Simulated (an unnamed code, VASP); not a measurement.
# Ni: VASP beside the unnamed code

```xyz
1
Lattice="0.0000 1.7377 1.7377 1.7377 0.0000 1.7377 1.7377 1.7377 0.0000" Properties=species:S:1:pos:R:3 pbc="T T T"
Ni    0.0000    0.0000    0.0000
```

Alike in both runs: task relaxation of cell and atoms; functional r2SCAN; k mesh 28 × 28 × 28; occupations gaussian, width 0.1 eV; collinear spin.

|  | VASP | unnamed code |
| --- | --- | --- |
| version | VASP 6.6.1 | unnamed code |
| potentials or method | VASP PAW PBE potentials, release 64 (Ni) | scalar-relativistic, plane waves, PAW |
| plane-wave cutoff (eV) | 600 | 500 |
| valence electrons in the cell | 10 | 18 |

The unnamed code gave:

| Property | Result |
| --- | --- |
| gap on the k mesh at the Fermi level, each at its own relaxed structure (eV) | none |
| net moment per atom (μB) | 0.73 |
| size of the moment on the site where the two differ most (μB) | 0.80 |
| relaxed volume (Å³/atom) | 10.51 |
| relaxed length of the cell vector where the two differ most in proportion (Å) | 2.459 |

Which values does VASP return?

gap on the k mesh at the Fermi level, each at its own relaxed structure (eV): none; net moment per atom (μB): 0.72; size of the moment on the site where the two differ most (μB): 0.73; relaxed volume (Å³/atom): 10.52; relaxed length of the cell vector where the two differ most in proportion (Å): 2.459.

VASP's potentials were made for PBE, not for r2SCAN. Site moments also hang on the region over which each program counts them. A gap of «none» marks a metal or a gap that the smearing closes. VASP's potentials hold 10 valence electrons a cell and the unnamed code's 18, so a difference there can come from the potentials and not from the codes.
